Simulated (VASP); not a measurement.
# BaO (Fm-3m) in VASP: G0W0 quasiparticle levels with PBE

Aim: the G0W0 quasiparticle levels of BaO with PBE.

Program: VASP 6.6.1. These are calculated values, not measurements. Logs are shortened: lines on timing, memory, paths and dates and some standing lists are left out, and cuts for length are marked.

### Step 1. The cell of the first run

It takes space group Fm-3m (No. 225, cubic). Conventional cell: a = 5.544 Å, b = 5.544 Å, c = 5.544 Å, α = 90.00°, β = 90.00°, γ = 90.00°. Within 3.7 Å of Ba (site symmetry m-3m) lie 6 O at 2.77 Å. O (site symmetry m-3m) has 6 Ba at 2.77 Å within 3.7 Å.

### Step 2. G0W0 quasiparticle levels, PBE

Contents of POSCAR:

```
BaO
1.0
    0.0000000000      2.7719428467      2.7719428467
    2.7719428467      0.0000000000      2.7719428467
    2.7719428467      2.7719428467      0.0000000000
Ba O
1 1
Direct
    0.0000000000      0.0000000000      0.0000000000
    0.5000000000      0.5000000000      0.5000000000
```

Contents of INCAR.step1:

```
SYSTEM = BaO
PREC = Accurate ; ENCUT = 500
EDIFF = 1E-8 ; ISMEAR = 0
SIGMA = 0.01 ; LREAL = .False.
LASPH = .True. ; NELM = 100
ALGO = Normal ; LWAVE = .True.
LCHARG = .False. ; GGA = PE
```

Contents of INCAR.step2:

```
SYSTEM = BaO
PREC = Accurate ; ENCUT = 500
EDIFF = 1E-8 ; ISMEAR = 0
SIGMA = 0.01 ; LREAL = .False.
LASPH = .True. ; NELM = 1
ALGO = Exact ; LWAVE = .True.
LCHARG = .False. ; GGA = PE
NBANDS = 64 ; LOPTICS = .True.
ISTART = 1
```

Contents of INCAR.step3:

```
SYSTEM = BaO
PREC = Accurate ; ENCUT = 500
EDIFF = 1E-8 ; ISMEAR = 0
SIGMA = 0.01 ; LREAL = .False.
LASPH = .True. ; ALGO = EVGW0
LWAVE = .False. ; LCHARG = .False.
GGA = PE ; NELMGW = 1
NBANDS = 64 ; ENCUTGW = 150.0
NOMEGA = 48 ; PRECFOCK = Fast
ISTART = 1 ; NBANDSGW = 16
```

Contents of KPOINTS:

```
regular mesh
0
Gamma
  8 8 8
  0 0 0
```

Potentials or basis: VASP PAW PBE potentials, release 64 (Ba_sv_GW, O_GW).

Run with:

```
> cat potpaw_PBE.64/Ba_sv_GW/POTCAR potpaw_PBE.64/O_GW/POTCAR > POTCAR
> cp INCAR.step1 INCAR
> mpirun -np 1 vasp_std > vasp.out
> cp INCAR.step2 INCAR
> mpirun -np 1 vasp_std > vasp.out
> cp INCAR.step3 INCAR
> mpirun -np 1 vasp_std > vasp.out
```

OUTCAR:

```text
SYSTEM = BaO
   PREC = Accurate
   ENCUT = 500
   EDIFF = 1E-8
   ISMEAR = 0
   LREAL = .False.
   LASPH = .True.
   GGA = PE
   NELMGW = 1
   ENCUTGW = 150.0
   PRECFOCK = Fast
   ISTART = 1

 ion  position               nearest neighbor table
   1  0.000  0.000  0.000-
   2  0.500  0.500  0.500-

  LATTYP: Found a face centered cubic cell.
 ALAT       =     5.5438856934

  Lattice vectors:

 A1 = (   0.0000000000,   2.7719428467,   2.7719428467)
 A2 = (   2.7719428467,   0.0000000000,   2.7719428467)
 A3 = (   2.7719428467,   2.7719428467,   0.0000000000)

Analysis of symmetry for initial positions (statically):
=====================================================================
 Subroutine PRICEL returns:
 Original cell was already a primitive cell.

 Routine SETGRP: Setting up the symmetry group for a
 face centered cubic supercell.

 Subroutine GETGRP returns: Found 48 space group operations
 (whereof 48 operations were pure point group operations)
 out of a pool of 48 trial point group operations.

The static configuration has the point symmetry O_h .

Analysis of symmetry for dynamics (positions and initial velocities):
=====================================================================
 Subroutine PRICEL returns:
 Original cell was already a primitive cell.

 Routine SETGRP: Setting up the symmetry group for a
 face centered cubic supercell.

 Subroutine GETGRP returns: Found 48 space group operations
 (whereof 48 operations were pure point group operations)
 out of a pool of 48 trial point group operations.

The dynamic configuration has the point symmetry O_h .

 Subroutine INISYM returns: Found 48 space group operations
 (whereof 48 operations are pure point group operations),
 and found     1 'primitive' translations

----------------------------------------------------------------------------------------

                                     Primitive cell

  volume of cell :      42.5974

  direct lattice vectors                    reciprocal lattice vectors
     0.000000000  2.771942847  2.771942847    -0.180378899  0.180378899  0.180378899
     2.771942847  0.000000000  2.771942847     0.180378899 -0.180378899  0.180378899
     2.771942847  2.771942847  0.000000000     0.180378899  0.180378899 -0.180378899

  length of vectors
     3.920119168  3.920119168  3.920119168     0.312425418  0.312425418  0.312425418

  position of ions in fractional coordinates (direct lattice)
     0.000000000  0.000000000  0.000000000
     0.500000000  0.500000000  0.500000000

  ion indices of the primitive-cell ions
   primitive index   ion index
                 1           1
                 2           2

----------------------------------------------------------------------------------------

 KPOINTS: regular mesh

Automatic generation of k-mesh.
 Grid dimensions read from file:
 generate k-points for:    8    8    8

 Generating k-lattice:

  Cartesian coordinates                     Fractional coordinates (reciprocal lattice)
    -0.022547362  0.022547362  0.022547362     0.125000000  0.000000000  0.000000000
     0.022547362 -0.022547362  0.022547362     0.000000000  0.125000000  0.000000000
     0.022547362  0.022547362 -0.022547362     0.000000000  0.000000000  0.125000000

  Length of vectors
     0.039053177  0.039053177  0.039053177

  Shift w.r.t. Gamma in fractional coordinates (k-lattice)
     0.000000000  0.000000000  0.000000000

 Subroutine IBZKPT returns following result:
 ===========================================

 Found     29 irreducible k-points:

 Following reciprocal coordinates:
            Coordinates               Weight
  0.000000  0.000000  0.000000      1.000000
  0.125000  0.000000  0.000000      8.000000
  0.250000  0.000000  0.000000      8.000000
  0.375000  0.000000  0.000000      8.000000
  0.500000  0.000000  0.000000      4.000000
  0.125000  0.125000  0.000000      6.000000
[... 16 lines left out ...]
  0.500000  0.250000  0.125000     48.000000
 -0.375000  0.250000  0.125000     24.000000
 [... further k-points ...]
   k-points           NKPTS =     29   k-points in BZ     NKDIM =    512   number of bands    NBANDS=     64
   number of dos      NEDOS =    301   number of ions     NIONS =      2
   total plane-waves  NPLWV =  27000
   dimension x,y,z NGX =    30 NGY =   30 NGZ =   30
   dimension x,y,z NGXF=    60 NGYF=   60 NGZF=   60
   ions per type =               1   1
   NGX,Y,Z   is equivalent  to a cutoff of  12.72, 12.72, 12.72 a.u.
   NGXF,Y,Z  is equivalent  to a cutoff of  25.45, 25.45, 25.45 a.u.
 SYSTEM =  BaO
   PREC   = accura    normal or accurate (medium, high low for compatibility)
   ISTART =      1    job   : 0-new  1-cont  2-samecut
   ICHARG =      0    charge: 1-file 2-atom 10-const
   ISPIN  =      1    spin polarized calculation?
   LNONCOLLINEAR =      F non collinear calculations
   LSORBIT =      F    spin-orbit coupling
   LASPH  =      T    aspherical Exc in radial PAW
   ENCUT  =  500.0 eV  36.75 Ry    6.06 a.u.   7.15  7.15  7.15*2*pi/ulx,y,z
   NELM   =     60;   NELMIN=  2; NELMDL=  0     # of ELM steps
   EDIFF  = 0.1E-07   stopping-criterion for ELM
   LREAL  =      F    real-space projection
   EDIFFG = 0.1E-06   stopping-criterion for IOM
   NSW    =      0    number of steps for IOM
   IBRION =     -1    ionic relax: 0-MD 1-quasi-New 2-CG
   NFREE  =      0    steps in history (QN), initial steepest desc. (CG)
   ISIF   =      0    stress and relaxation
   ISYM   =      3    0-nonsym 1-usesym 2-fastsym
   POTIM  = 0.5000    time-step for ionic-motion
   TEBEG  =    0.0;   TEEND  =   0.0 temperature during run
   PSTRESS=    0.0 pullay stress
   NELECT =      16.0000    total number of electrons
   NUPDOWN=      -1.0000    fix difference up-down
   EMIN   =  10.00;   EMAX   =-10.00  energy-range for DOS
   EFERMI =   0.00;   METHOD = LEGACY
   ISMEAR =     0;   SIGMA  =   0.01  broadening in eV -4-tet -1-fermi 0-gaus
   EFERMI_NEDOS =   21; number of points for ismear=-14 and -15
   IALGO  =     38    algorithm
   IMIX   =      4    mixing-type and parameters
     AMIX     =   0.40;   BMIX     =  1.00
     AMIX_MAG =   1.60;   BMIX_MAG =  1.00
  volume/ion in A,a.u.               =      21.30       143.73
  Fermi-wavevector in a.u.,A,eV,Ry     =   1.181192  2.232130 18.983051  1.395215
  Thomas-Fermi vector in A             =   2.317470
   LORBIT       =      0    0 simple, 1 ext, 2 COOP (PROOUT), +10 PAW based schemes
   GGA     = PE    functional components
   LHFCALC =     T    Hartree Fock is set to
   PRECFOCK=fast      Normal, Fast or Accurate (Low or Medium for compatibility)
   ENCUT4O =  -1.0   cutoff for four orbital integrals eV
   NKREDX  =     1    reduce k-point grid by
   NKREDY  =     1    reduce k-point grid by
   NKREDZ  =     1    reduce k-point grid by
   AEXX    =    1.0000 exact exchange contribution
   HFSCREEN=    0.0000 screening length (either q_TF or 0.3 A-1)
   HFSCREENC=   0.0000 screening length for correlation (either q_TF or 0.3 A-1)
   ENCUTFOCK=  -1.0 apply spherical cutoff to Coloumb kernel
   IVDW    =     0    specifies the selected vdW correction
   LEPSILON=     F    determine dielectric tensor
   LRPA    =     F    only Hartree local field effects (RPA)
   LRPAFORCE           =     F    calculate RPA forces
   ENCUTGW             = 150.0    cutoff for response function in eV
   ENCUTGWSOFT         = 120.0    soft cutoff for Coulomb kernel in GW response function in eV
   ENCUTLF             =  -1.0    cutoff for local field effects
   NELMGW              =     1    number of iterations in solving QP/BSE equation
   NELMHF              =     1    number of iterations in the inner HF iteration
   NKREDLFX            =     1    NKREDLFY  =   1   NKREDLFZ  =   1
 non-spin polarized calculation
 Gauss-broadening in eV      SIGMA  =   0.01
  energy-cutoff  :      500.00
  volume of cell :       42.60
 maximum number of plane-waves:      1106
 NGX is ok and might be reduce to    30
  NGX = 18; NGY = 18; NGZ = 18
   NGX = 15   NGY = 15   NGZ = 15
 maximum number of plane-waves:       190
 NGX is ok and might be reduce to    18

 QP shifts <psi_nk| G(iteration)W_0 |psi_nk>: iteration 1
 for sc-GW calculations column KS-energies equals QP-energies in previous step
 and V_xc(KS)=  KS-energies - (<T + V_ion + V_H > + <T+V_H+V_ion>^1  + <V_x>^1)

 k-point   1 :       0.0000    0.0000    0.0000
  band No.  KS-energies  QP-energies   sigma(KS)   V_xc(KS)     V^pw_x(r,r')   Z            occupation Imag(sigma)

      1     -21.4907     -22.3262     -16.2732     -15.0357     -24.4405       0.6752       2.0000       1.4439
      2     -10.6920     -11.7162     -21.1802     -19.4975     -30.7089       0.6087       2.0000       0.8580
      3      -6.0143      -7.3309     -15.9541     -14.2701     -19.2934       0.7818       2.0000       0.2368
      4      -6.0143      -7.3309     -15.9541     -14.2701     -19.2934       0.7818       2.0000       0.2368
      5      -6.0143      -7.3309     -15.9541     -14.2701     -19.2934       0.7818       2.0000       0.2368
      6       3.8814       3.4992     -18.6122     -18.0796     -23.1371       0.7175       2.0000       0.1875
[... 8 lines left out ...]
     15      11.8533      14.1188      -7.1738     -10.0234      -2.0872       0.7950       0.0000      -0.2265
     16      14.8333      19.6875      -9.0155     -15.4132      -3.0963       0.7587       0.0000      -0.2086

 k-point   2 :       0.1250    0.0000    0.0000
  band No.  KS-energies  QP-energies   sigma(KS)   V_xc(KS)     V^pw_x(r,r')   Z            occupation Imag(sigma)

      1     -21.4548     -22.2913     -16.2951     -15.0582     -24.4408       0.6763       2.0000       1.4300
      2     -10.7961     -11.8207     -20.9517     -19.2783     -30.4366       0.6123       2.0000       0.8577
      3      -6.0533      -7.3691     -16.0931     -14.4063     -19.5244       0.7801       2.0000       0.2480
      4      -6.0324      -7.3523     -15.9361     -14.2477     -19.2678       0.7818       2.0000       0.2345
      5      -6.0324      -7.3523     -15.9361     -14.2477     -19.2678       0.7818       2.0000       0.2345
      6       3.5743       3.1308     -17.7961     -17.1768     -22.1475       0.7161       2.0000       0.1922
[... 8 lines left out ...]
     15      12.5351      15.2019      -7.6053     -10.9745      -2.4131       0.7915       0.0000      -0.2311
     16      14.7424      19.5179      -8.9816     -15.2442      -3.0810       0.7625       0.0000      -0.2146

 k-point   3 :       0.2500    0.0000    0.0000
  band No.  KS-energies  QP-energies   sigma(KS)   V_xc(KS)     V^pw_x(r,r')   Z            occupation Imag(sigma)

      1     -21.3661     -22.2043     -16.3501     -15.1153     -24.4418       0.6787       2.0000       1.3949
      2     -11.0484     -12.0696     -20.4275     -18.7726     -29.8174       0.6171       2.0000       0.8634
      3      -6.1414      -7.4561     -16.4096     -14.7158     -20.0545       0.7761       2.0000       0.2751
      4      -6.0751      -7.4028     -15.8946     -14.1955     -19.2085       0.7814       2.0000       0.2290
      5      -6.0751      -7.4028     -15.8946     -14.1955     -19.2085       0.7814       2.0000       0.2290
      6       2.9967       2.4420     -16.6599     -15.8883     -20.8680       0.7189       2.0000       0.2090
[... 394 lines left out ...]
      1     -21.2296     -22.0685     -16.4378     -15.2094     -24.4528       0.6830       2.0000       1.3492
      2     -11.1980     -12.2095     -20.1916     -18.5418     -29.5833       0.6131       2.0000       0.8767
      3      -6.6172      -7.9808     -15.6465     -13.8803     -19.2210       0.7721       2.0000       0.3047
      4      -6.4934      -7.8497     -15.9759     -14.2209     -19.6323       0.7728       2.0000       0.3000
      5      -6.1380      -7.4694     -16.1057     -14.3991     -19.5600       0.7802       2.0000       0.2469
      6       2.8938       2.3294     -16.8568     -16.0660     -21.2199       0.7138       2.0000       0.2200
[... 8 lines left out ...]
     15      14.3311      17.9254      -9.0576     -13.7163      -3.6778       0.7715       0.0000      -0.2259
     16      14.6260      18.8714      -8.6814     -14.1963      -2.9985       0.7698       0.0000      -0.2146

 k-point  24 :      -0.3750    0.2500    0.1250
  band No.  KS-energies  QP-energies   sigma(KS)   V_xc(KS)     V^pw_x(r,r')   Z            occupation Imag(sigma)

      1     -21.1990     -22.0390     -16.4575     -15.2310     -24.4551       0.6849       2.0000       1.3380
      2     -11.2455     -12.2532     -20.1065     -18.4592     -29.4912       0.6117       2.0000       0.8814
      3      -6.6432      -8.0051     -15.9875     -14.2204     -19.7626       0.7707       2.0000       0.3288
      4      -6.6332      -8.0081     -15.5321     -13.7557     -19.0477       0.7740       2.0000       0.2967
      5      -6.1306      -7.4640     -16.1624     -14.4562     -19.6357       0.7815       2.0000       0.2472
      6       2.7967       2.2294     -16.8224     -16.0240     -21.2377       0.7105       2.0000       0.2276
[... 8 lines left out ...]
     15      14.3708      18.5731      -8.6180     -14.0804      -2.9284       0.7693       0.0000      -0.2186
     16      14.5393      17.2612      -9.9101     -13.4215      -5.0177       0.7752       0.0000      -0.2340

 [... further k-points ...]
```

It took 45 min on 1 thread of Intel Xeon Platinum 8488C (Sapphire Rapids), shared host; peak memory 1.2 GiB.

What came out:

| Quantity | Value |
| --- | --- |
| Quasiparticle gap | 3.07 eV |
| Least direct quasiparticle gap | 3.07 eV |
| Band gap of the starting levels on the mesh | 2.05 eV |
| Least direct gap of the starting levels on the mesh | 2.05 eV |

Caveat: bands, screening cutoff and mesh are small and nothing is extrapolated, so the quasiparticle values aren't converged; spin-orbit coupling is left out, which moves the levels of the heavy elements.
